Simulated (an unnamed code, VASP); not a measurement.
One calculation of SiO2, two programs

Contents of INCAR:

```
PREC = Accurate
ENCUT = 520
EDIFF = 1E-6
ISMEAR = 0
SIGMA = 0.02
LREAL = False
LASPH = True
NELM = 100
ALGO = Normal
ISIF = 2
LWAVE = False
LCHARG = False
GGA = PS
NBANDS = 44
```

Contents of KPOINTS:

```
Automatic mesh
0
Gamma
  6 6 4
```

The input POSCAR:

```
SiO2
1.0
    4.8769480210      0.0000000000      0.0000000000
    0.0000000000      4.8769480210      0.0000000000
    0.0000000000      0.0000000000      6.9448411033
Si O
4 8
Direct
    0.1905661839      0.1905661839      0.0000000000
    0.3094338161      0.6905661839      0.7500000000
    0.6905661839      0.3094338161      0.2500000000
    0.8094338161      0.8094338161      0.5000000000
    0.6261534310      0.7352465798      0.6875261746
    0.3738465690      0.2647534202      0.1875261746
    0.7352465798      0.6261534310      0.3124738254
    0.2352465798      0.8738465690      0.9375261746
    0.2647534202      0.3738465690      0.8124738254
    0.1261534310      0.7647534202      0.5624738254
    0.8738465690      0.2352465798      0.0624738254
    0.7647534202      0.1261534310      0.4375261746
```

Input for the unnamed code:

```yaml
crystal:
  lattice:
    - [4.876948021, 0.0, 0.0]
    - [0.0, 4.876948021, 0.0]
    - [0.0, 0.0, 6.9448411033]
  atoms:
    - { symbol: Si, position: [0.1905661839, 0.1905661839, 0.0] }
    - { symbol: Si, position: [0.3094338161, 0.6905661839, 0.75] }
    - { symbol: Si, position: [0.6905661839, 0.3094338161, 0.25] }
    - { symbol: Si, position: [0.8094338161, 0.8094338161, 0.5] }
    - { symbol: O, position: [0.626153431, 0.7352465798, 0.6875261746] }
    - { symbol: O, position: [0.373846569, 0.2647534202, 0.1875261746] }
    - { symbol: O, position: [0.7352465798, 0.626153431, 0.3124738254] }
    - { symbol: O, position: [0.2352465798, 0.873846569, 0.9375261746] }
    - { symbol: O, position: [0.2647534202, 0.373846569, 0.8124738254] }
    - { symbol: O, position: [0.126153431, 0.7647534202, 0.5624738254] }
    - { symbol: O, position: [0.873846569, 0.2352465798, 0.0624738254] }
    - { symbol: O, position: [0.7647534202, 0.126153431, 0.4375261746] }
basis:
  ecutwfc: 420
kpoints:
  mp_grid: { grid: [6, 6, 4] }
  band_path: { path: [VBM, CBM], npoints: 2 }
hamiltonian:
  xc: pbesol
scf:
  occupations: { method: gaussian, width: 0.02 }
output:
  forces: true
  stress: true
  eigenvalues: true
checkpoint:
  read: start.run
  write: ck
  compress: false
  write_wavefunctions: false
  write_every: 100000
```

Alike in both runs: task single point; functional PBEsol; k mesh 6 × 6 × 4; occupations gaussian, width 0.02 eV; no spin polarisation.

|  | VASP | unnamed code |
| --- | --- | --- |
| version | VASP 6.6.1 | unnamed code |
| potentials or method | VASP PAW PBE potentials, release 64 (Si, O) | scalar-relativistic, plane waves, PAW |
| plane-wave cutoff (eV) | 520 | 420 |
| valence electrons in the cell | 64 | 64 |

The unnamed code gave:

- gap on the k mesh at the Fermi level (eV): 5.67
- least direct gap on the mesh (eV): 5.67
- pressure (GPa): 1.2
- traceless stress, the component that is largest in VASP (GPa): -1.19
- rms of the force components (eV/Å): 0.000

Problem. What did VASP give for the same quantities?

Solution. gap on the k mesh at the Fermi level (eV): 5.67; least direct gap on the mesh (eV): 5.67; pressure (GPa): 1.8; traceless stress, the component that is largest in VASP (GPa): -1.21; rms of the force components (eV/Å): 0.016.

VASP's potentials were made for PBE, not for PBEsol. Atom by atom the forces differ by 0.016 eV/Å (rms over components). The functional is the same, so the differences come from potentials, cutoffs and numerics.

Run times:

|  | unnamed code | VASP |
| --- | --- | --- |
| wall time | 46 s | not given |
| run on | 2 threads | 1 core |
| processor | Arm Neoverse V1 | Intel Xeon 8259CL |
| launch command | `dft run input.yaml --threads 2 --pin off --max-ram 5120MiB --backend cpu --events-out ev --progress --plain --runs-dir out` | `mpirun -np 1 vasp_std > vasp.out` |

Each run was timed once on a host shared with other jobs, which can slow it. A time includes anything else that the run computed. The unnamed code was a development build.
